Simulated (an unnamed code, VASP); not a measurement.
GaN in VASP and in the unnamed code

The input INCAR:

```
SYSTEM = GaN
PREC     = Accurate       ! precision mode
ENCUT    = 600            ! plane-wave cutoff, eV
EDIFF    = 1E-6           ! SCF threshold, eV
ISMEAR   = 0              ! smearing method
SIGMA    = 0.02           ! smearing width, eV
LREAL    = .False.        ! projectors in reciprocal space
LASPH    = .True.         ! aspherical terms in the spheres
NELM     = 60             ! most SCF steps
ALGO     = Normal         ! electronic algorithm
ISIF     = 3              ! what is computed and relaxed
LWAVE    = .False.        ! write WAVECAR
LCHARG   = .False.        ! write CHGCAR
GGA      = PE             ! functional
IBRION   = 2              ! ionic algorithm
NSW      = 100            ! ionic steps
EDIFFG   = -0.01          ! ionic threshold
```

File KPOINTS:

```
Automatic mesh
0
Gamma
  12 12 4
  0 0 0
```

File POSCAR:

```
GaN
1.0
    3.0132955797      0.0000000000      0.0000000000
   -1.5066477899      2.6095905211      0.0000000000
    0.0000000000      0.0000000000     10.0192152906
Ga N
4 4
Direct
    0.3333333333      0.6666666667      0.8771226274
    0.6666666667      0.3333333333      0.1228773726
    0.6666666667      0.3333333333      0.3771226274
    0.3333333333      0.6666666667      0.6228773726
    0.6666666667      0.3333333333      0.7500000000
    0.0000000000      0.0000000000      0.0000000000
    0.3333333333      0.6666666667      0.2500000000
    0.0000000000      0.0000000000      0.5000000000
```

Input for the unnamed code:

```yaml
crystal:
  lattice:
    - [3.0132955797, 0.0, 0.0]
    - [-1.5066477899, 2.6095905211, 0.0]
    - [0.0, 0.0, 10.0192152906]
  atoms:
    - { symbol: Ga, position: [0.3333333333, 0.6666666667, 0.8771226274] }
    - { symbol: Ga, position: [0.6666666667, 0.3333333333, 0.1228773726] }
    - { symbol: Ga, position: [0.6666666667, 0.3333333333, 0.3771226274] }
    - { symbol: Ga, position: [0.3333333333, 0.6666666667, 0.6228773726] }
    - { symbol: "N", position: [0.6666666667, 0.3333333333, 0.75] }
    - { symbol: "N", position: [0.0, 0.0, 0.0] }
    - { symbol: "N", position: [0.3333333333, 0.6666666667, 0.25] }
    - { symbol: "N", position: [0.0, 0.0, 0.5] }
basis:
  ecutwfc: 420
kpoints:
  mp_grid: { grid: [12, 12, 4] }
hamiltonian:
  xc: pbe
scf:
  occupations: { method: gaussian, width: 0.02 }
output:
  forces: true
  stress: true
  eigenvalues: true
relax:
  adjacent_minimum: "off"
  f_tol: 0.01
  max_steps: 80
  cell: { stress_tol: 0.05 }
```

Alike in both runs: task relaxation of cell and atoms; functional PBE; k mesh 12 × 12 × 4; occupations gaussian, width 0.02 eV; no spin polarisation.

|  | VASP | unnamed code |
| --- | --- | --- |
| version | VASP 6.6.1 | unnamed code |
| potentials or method | VASP PAW PBE potentials, release 64 (Ga_d, N) | scalar-relativistic, plane waves, PAW |
| plane-wave cutoff (eV) | 600 | 420 |
| valence electrons in the cell | 72 | 72 |

```tsv
	VASP	unnamed code	unnamed code less VASP
gap on the k mesh at the Fermi level, each at its own relaxed structure (eV)	1.04	1.07	+0.024
relaxed volume (Å³/atom)	9.88	9.85	-0.027
relaxed length of the cell vector where the two differ most in proportion (Å)	10.032	10.022	-0.0093
```

Run times:

|  | VASP | unnamed code |
| --- | --- | --- |
| wall time | not given | 30 s |
| run on | 1 core | 1 thread |
| processor | AMD EPYC 9R45 (Zen 5) | Intel Xeon Platinum 8375C (Ice Lake) |
| launch command | `mpirun -np 1 vasp_std > vasp.out` | `dft run input.yaml --threads 1 --pin off --max-ram 2560MiB --backend cpu --events-out ev --progress --plain --runs-dir out` |

Each time is that of a single run on a shared host, so it is rough. The unnamed code's time covers its whole relaxation, of 4 steps. The unnamed code was a development build. These times show the scale of the cost.
